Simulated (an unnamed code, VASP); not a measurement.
**SnO2: VASP beside the unnamed code**

```xyz
6
Lattice="4.7602 0.0000 0.0000 0.0000 4.7602 0.0000 0.0000 0.0000 3.2006" Properties=species:S:1:pos:R:3 pbc="T T T"
Sn    0.0005    0.0005    0.0000
Sn    2.3702    2.3702    1.6003
O     1.4589    1.4589    0.0000
O     0.9558    3.8680    1.6003
O     3.3069    3.3069    0.0000
O     3.8680    0.9558    1.6003
```

Change from the starting cell: mode 6 (241.3 1/cm) frozen in, largest displacement +0.045 Å.

Alike in both runs: task single point; functional r2SCAN; k mesh 6 × 6 × 8; occupations gaussian, width 0.05 eV; no spin polarisation.

```csv
,VASP,unnamed code
version,VASP 6.6.1,unnamed code
potentials or method,"VASP PAW PBE potentials, release 64 (Sn_d, O)","scalar-relativistic, plane waves, PAW"
plane-wave cutoff (eV),660,500
valence electrons in the cell,52,52
```

The unnamed code gave:

- gap on the k mesh at the Fermi level (eV): 1.77
- least direct gap on the mesh (eV): 1.77
- pressure (GPa): 0.0
- traceless stress, the component that is largest in VASP (GPa): 0.07
- rms of the force components (eV/Å): 0.098

Task: Estimate VASP's values.

Result: gap on the k mesh at the Fermi level (eV): 1.79; least direct gap on the mesh (eV): 1.79; pressure (GPa): 0.8; traceless stress, the component that is largest in VASP (GPa): 0.42; rms of the force components (eV/Å): 0.102.

VASP's potentials were made for PBE, not for r2SCAN. Atom by atom the forces differ by 0.014 eV/Å (rms over components).

Cost of the runs:

|  | VASP | unnamed code |
| --- | --- | --- |
| wall time | not given | 12 s |
| run on | 1 core | 2 threads |
| processor | virtual AMD Turin | Intel Xeon at 2.7 GHz |
| launch command | `mpirun -np 1 vasp_std > vasp.out` | `dft run input.yaml --threads 2 --pin off --max-ram 5120MiB --backend cpu --events-out ev --progress --plain --runs-dir out` |

Each time is that of a single run on a host shared with other jobs, which can slow it. A run may also have computed things that aren't shown. The unnamed code was a development build.
